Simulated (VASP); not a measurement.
The system is CdTe.

```
CELL_PARAMETERS angstrom
0.00000 3.28211 3.28211
3.28211 0.00000 3.28211
3.28211 3.28211 0.00000
ATOMIC_POSITIONS crystal
Cd 0.00000 0.00000 0.00000
Te 0.25000 0.25000 0.25000
```

* Program: VASP 6.6.1
* Task: relaxation of cell and atoms
* Functional: PBE
* Potentials or basis: VASP PAW PBE potentials, release 64 (Cd, Te)
* Cutoff: 500 eV
* k mesh: 8 × 8 × 8
* Occupations: gaussian, width 0.02 eV
* Spin: no spin polarisation

At the start: pressure 1.0 GPa; volume 35.36 Å³/atom.

Question: How do energy, volume and symmetry change on relaxing?

Answer: Over 3 steps the energy falls by 3.1 meV/atom and the volume is 36.34 Å³/atom (+2.8 %); space group F-43m (No. 216, to 0.1 Å) before and after.

Step by step:
```csv
step,energy change (eV),largest force (eV/Å),pressure (GPa),volume (Å³)
1,0.0000,0.0000,1.03,70.71
2,-0.0059,0.0000,-0.19,73.07
3,-0.0061,0.0000,0.00,72.67
```

Final structure:
```
Cd Te
1.0
     0.00000    3.31215    3.31215
     3.31215    0.00000    3.31215
     3.31215    3.31215    0.00000
Cd Te
1 1
Direct
  0.00000 0.00000 0.00000
  0.25000 0.25000 0.25000
```

Run time: the PBE cell relaxation behind this (2 atoms in its input) took 45 s on one MPI rank of Intel Xeon 8481C. Launch command: `mpirun -np 1 vasp_std > vasp.out`. The host was shared with other jobs.
